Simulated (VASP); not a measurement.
# Ti3H in VASP: notebook, part 2 of 2

VASP 6.6.1.

## 3. Single point, PBE

The input, INCAR:

```
PREC = Accurate ; ENCUT = 400
EDIFF = 1E-6 ; ISMEAR = 1
SIGMA = 0.1 ; LREAL = F
LASPH = T ; NELM = 120
ALGO = Normal ; ISIF = 2
LWAVE = F ; LCHARG = F
LDIPOL = T ; IDIPOL = 3
DIPOL = 0.5 0.5 0.345 ; GGA = PE
NBANDS = 26 ; GGA_COMPAT = F
NELMDL = -8
```

The input, KPOINTS:

```
regular mesh
0
Gamma
  9 9 1
```

The input, POSCAR:

```
Ti3H
1.0
    2.9075446922      0.0000000000      0.0000000000
    0.0000000000      2.9075446922      0.0000000000
    0.0000000000      0.0000000000     19.3059825228
Ti H
3 1
Direct
    0.5000000000      0.5000000000      0.2071896623
    0.0000000000      0.0000000000      0.3057583538
    0.5000000000      0.5000000000      0.4043297208
    0.6666666667      1.0000000000      0.4640366957
```

Potentials or basis: VASP PAW PBE potentials, release 64 (Ti_sv, H).

Run with:

```bash
> cat potpaw_PBE.64/Ti_sv/POTCAR potpaw_PBE.64/H/POTCAR > POTCAR
> mpirun -np 1 vasp_std > vasp.out
```

OUTCAR:

```text
PREC = Accurate
   ENCUT = 400
   EDIFF = 1E-6
   ISMEAR = 1
   LREAL = F
   LASPH = T
   NELM = 120
   ISIF = 2
   GGA = PE
   NELMDL = -8

 ion  position               nearest neighbor table
   1  0.500  0.500  0.207-   2 2.80   2 2.80   2 2.80   2 2.80
   2  0.000  0.000  0.306-   1 2.80   1 2.80   1 2.80   1 2.80   3 2.80   3 2.80   3 2.80   3 2.80

   3  0.500  0.500  0.404-   2 2.80   2 2.80   2 2.80   2 2.80
   4  0.667  0.000  0.464-

  LATTYP: Found a simple tetragonal cell.
 ALAT       =     2.9075446922
 C/A-ratio  =     6.6399607114

  Lattice vectors:

 A1 = (   2.9075446922,   0.0000000000,   0.0000000000)
 A2 = (   0.0000000000,   2.9075446922,   0.0000000000)
 A3 = (   0.0000000000,   0.0000000000,  19.3059825228)

Analysis of symmetry for initial positions (statically):
=====================================================================
 Subroutine PRICEL returns:
 Original cell was already a primitive cell.

 Routine SETGRP: Setting up the symmetry group for a
 simple tetragonal supercell.

 Subroutine GETGRP returns: Found  2 space group operations
 (whereof  2 operations were pure point group operations)
 out of a pool of 16 trial point group operations.

The static configuration has the point symmetry C_1h.

Analysis of symmetry for dynamics (positions and initial velocities):
=====================================================================
 Subroutine PRICEL returns:
 Original cell was already a primitive cell.

 Routine SETGRP: Setting up the symmetry group for a
 simple tetragonal supercell.

 Subroutine GETGRP returns: Found  2 space group operations
 (whereof  2 operations were pure point group operations)
 out of a pool of 16 trial point group operations.

The dynamic configuration has the point symmetry C_1h.

 Subroutine INISYM returns: Found  2 space group operations
 (whereof  2 operations are pure point group operations),
 and found     1 'primitive' translations

----------------------------------------------------------------------------------------

                                     Primitive cell

  volume of cell :     163.2092

  direct lattice vectors                    reciprocal lattice vectors
     2.907544692  0.000000000  0.000000000     0.343932804  0.000000000  0.000000000
     0.000000000  2.907544692  0.000000000     0.000000000  0.343932804  0.000000000
     0.000000000  0.000000000 19.305982523     0.000000000  0.000000000  0.051797416

  length of vectors
     2.907544692  2.907544692 19.305982523     0.343932804  0.343932804  0.051797416

  position of ions in fractional coordinates (direct lattice)
     0.500000000  0.500000000  0.207189662
     0.000000000  0.000000000  0.305758354
     0.500000000  0.500000000  0.404329721
     0.666666667  0.000000000  0.464036696

  ion indices of the primitive-cell ions
   primitive index   ion index
                 1           1
                 2           2
                 3           3
                 4           4

[... 30 lines left out ...]
  0.000000  0.111111  0.000000      2.000000
  0.222222  0.000000  0.000000      2.000000
  0.000000  0.222222  0.000000      2.000000
  0.333333  0.000000  0.000000      2.000000
[... 16 lines left out ...]
  0.444444  0.333333  0.000000      4.000000
 -0.333333  0.444444  0.000000      4.000000
   k-points           NKPTS =     25   k-points in BZ     NKDIM =     25   number of bands    NBANDS=     26
   number of dos      NEDOS =    301   number of ions     NIONS =      4
   total plane-waves  NPLWV =  50400
   dimension x,y,z NGX =    20 NGY =   20 NGZ =  126
   dimension x,y,z NGXF=    40 NGYF=   40 NGZF=  252
   ions per type =               3   1
   NGX,Y,Z   is equivalent  to a cutoff of  11.44, 11.44, 10.85 a.u.
   NGXF,Y,Z  is equivalent  to a cutoff of  22.87, 22.87, 21.70 a.u.
 SYSTEM =  unknown system
   PREC   = accura    normal or accurate (medium, high low for compatibility)
   ISTART =      0    job   : 0-new  1-cont  2-samecut
   ICHARG =      2    charge: 1-file 2-atom 10-const
   ISPIN  =      1    spin polarized calculation?
   LNONCOLLINEAR =      F non collinear calculations
   LSORBIT =      F    spin-orbit coupling
   LASPH  =      T    aspherical Exc in radial PAW
   ENCUT  =  400.0 eV  29.40 Ry    5.42 a.u.   4.74  4.74 31.48*2*pi/ulx,y,z
   NELM   =    120;   NELMIN=  2; NELMDL= -8     # of ELM steps
   EDIFF  = 0.1E-05   stopping-criterion for ELM
   LREAL  =      F    real-space projection
   EDIFFG = 0.1E-04   stopping-criterion for IOM
   NSW    =      0    number of steps for IOM
   IBRION =     -1    ionic relax: 0-MD 1-quasi-New 2-CG
   NFREE  =      0    steps in history (QN), initial steepest desc. (CG)
   ISIF   =      2    stress and relaxation
   ISYM   =      2    0-nonsym 1-usesym 2-fastsym
   POTIM  = 0.5000    time-step for ionic-motion
   TEBEG  =    0.0;   TEEND  =   0.0 temperature during run
   PSTRESS=    0.0 pullay stress
   NELECT =      37.0000    total number of electrons
   NUPDOWN=      -1.0000    fix difference up-down
   EMIN   =  10.00;   EMAX   =-10.00  energy-range for DOS
   EFERMI =   0.00;   METHOD = LEGACY
   ISMEAR =     1;   SIGMA  =   0.10  broadening in eV -4-tet -1-fermi 0-gaus
   EFERMI_NEDOS =   21; number of points for ismear=-14 and -15
   IALGO  =     38    algorithm
   IMIX   =      4    mixing-type and parameters
     AMIX     =   0.40;   BMIX     =  1.00
     AMIX_MAG =   1.60;   BMIX_MAG =  1.00
  volume/ion in A,a.u.               =      40.80       275.35
  Fermi-wavevector in a.u.,A,eV,Ry     =   0.998222  1.886366 13.557489  0.996447
  Thomas-Fermi vector in A             =   2.130431
   LORBIT       =      0    0 simple, 1 ext, 2 COOP (PROOUT), +10 PAW based schemes
   GGA     = PE    functional components
   LHFCALC =     F    Hartree Fock is set to
   AEXX    =    0.0000 exact exchange contribution
   IVDW    =     0    specifies the selected vdW correction
   LEPSILON=     F    determine dielectric tensor
   LRPA    =     F    only Hartree local field effects (RPA)
 non-spin polarized calculation
 Methfessel and Paxton  Order N= 1 SIGMA  =   0.10
  energy-cutoff  :      400.00
  volume of cell :      163.21
 maximum number of plane-waves:      2987
   NGX =  9   NGY =  9   NGZ = 63

 dipolmoment           0.000000      0.000000     -0.165992 electrons x Angstroem

 number of electron      37.0000021 magnetization

 dipolmoment           0.000000      0.000000      0.053356 electrons x Angstroem

 Free energy of the ion-electron system (eV)
  ---------------------------------------------------
  ext. energy  EPLUGINS =         0.00000000
  ---------------------------------------------------
  free energy    TOTEN  =       -25.46176153 eV

  energy without entropy =      -25.45875180  energy(sigma->0) =      -25.46075829

 E-fermi :  -0.0891     XC(G=0):  -4.7882

 val. band max:       -0.1086665259   @ k =   0.0000   0.0000   0.0000
 cond. band min:      -0.0694752114   @ k =   0.1111   0.0000   0.0000
 fundamental gap:      0.0391913145
 Fermi energy:        -0.0890743735

 k-point     1 :       0.0000    0.0000    0.0000
  band No.  band energies     occupation
      1     -56.9296      2.00000
      2     -56.9014      2.00000
      3     -56.5060      2.00000
      4     -33.3680      2.00000
      5     -33.2454      2.00000
      6     -33.0282      2.00000
[... 685 lines left out ...]
     25       2.5025      0.00000
     26       2.8809      0.00000

 [... further k-points ...]

------------------------ aborting loop because EDIFF is reached ----------------------------------------

 vacuum level on the upper side and lower side of the slab       (xc-potential included)         0.349        -0.799

  FORCE on cell =-STRESS in cart. coord.  units (eV):
  Direction    XX          YY          ZZ          XY          YZ          ZX
  --------------------------------------------------------------------------------------
  -------------------------------------------------------------------------------------
  Total       -1.5006197     -1.5905260      1.0855439      0.0000000      0.0000000      0.2328581
  in kB      -14.7311457    -15.6137293     10.6564676      0.0000000      0.0000000      2.2859002
  external PRESSURE =      -6.5628025 kB  Pullay stress =       0.0000000 kB

 VOLUME and BASIS-vectors are now :
 -----------------------------------------------------------------------------
  energy-cutoff  :      400.00
  volume of cell :      163.21
      direct lattice vectors                 reciprocal lattice vectors
     2.907544692  0.000000000  0.000000000     0.343932804  0.000000000  0.000000000
     0.000000000  2.907544692  0.000000000     0.000000000  0.343932804  0.000000000
     0.000000000  0.000000000 19.305982523     0.000000000  0.000000000  0.051797416

 POSITION                                       TOTAL-FORCE (eV/Angst)
 -----------------------------------------------------------------------------------
      1.45377      1.45377      4.00000        -0.028291      0.000000      0.033124
      0.00000      0.00000      5.90297         0.068831      0.000000     -0.813530
      1.45377      1.45377      7.80598        -0.266768      0.000000      0.769428
      1.93836      0.00000      8.95868         0.226227      0.000000      0.010978
 -----------------------------------------------------------------------------------
    total drift:                                0.000065      0.000000      0.000236

  FREE ENERGIE OF THE ION-ELECTRON SYSTEM (eV)
  ---------------------------------------------------
  free  energy   TOTEN  =       -25.4617615292 eV

  energy  without entropy=      -25.4587517969  energy(sigma->0) =      -25.46075829

 vacuum level on the upper side and lower side of the slab         4.561         3.352
```

OSZICAR:

```text
N       E                     dE             d eps       ncg     rms          rms(c)
DAV:   1     0.354351029580E+03    0.35435E+03   -0.18472E+04  1596   0.116E+03
DAV:   2     0.205251398791E+02   -0.33383E+03   -0.32841E+03  1430   0.397E+02
DAV:   3    -0.232506448626E+02   -0.43776E+02   -0.43000E+02  2448   0.122E+02
DAV:   4    -0.302681306931E+02   -0.70175E+01   -0.69792E+01  1960   0.399E+01
[... 21 lines left out ...]
DAV:  26    -0.254617356418E+02   -0.61052E-04   -0.10563E-05  1544   0.257E-02    0.600E-03
DAV:  27    -0.254617521270E+02   -0.16485E-04   -0.15222E-06  1044   0.783E-03    0.305E-03
DAV:  28    -0.254617589761E+02   -0.68492E-05   -0.92414E-07   982   0.520E-03    0.154E-03
DAV:  29    -0.254617613035E+02   -0.23273E-05   -0.49155E-07   876   0.529E-03    0.601E-04
DAV:  30    -0.254617615292E+02   -0.22573E-06   -0.13945E-07   746   0.269E-03
   1 F= -.25461762E+02 E0= -.25460758E+02  d E =-.300973E-02
```

Wall time 2 min (1 thread of Intel Xeon 8481C, shared host); peak memory 0.24 GiB.

What came out:

```
Free energy            : -25.4618 eV
Largest force          : 0.816 eV/Å
Band gap on the k mesh : zero (an odd number of electrons rules out a gap without spin polarisation)
```

Forces on the atoms (eV/Å):
```
Ti  -0.028  0.000  0.033
Ti   0.069  0.000 -0.814
Ti  -0.267  0.000  0.769
H    0.226  0.000  0.011
```

Levels at points of the mesh, in eV from the Fermi level:
| k point | band 14 | band 15 | band 16 | band 17 | band 18 | band 19 | band 20 | band 21 | band 22 | band 23 |
| --- | --- | --- | --- | --- | --- | --- | --- | --- | --- | --- |
| (0.00, 0.00, 0.00) | -4.64 | -2.90 | -1.79 | -1.29 | -0.58 | -0.02 | 0.69 | 1.03 | 1.04 | 1.88 |

The gap in the log of VASP goes by the Fermi energy; the results here count the filled bands.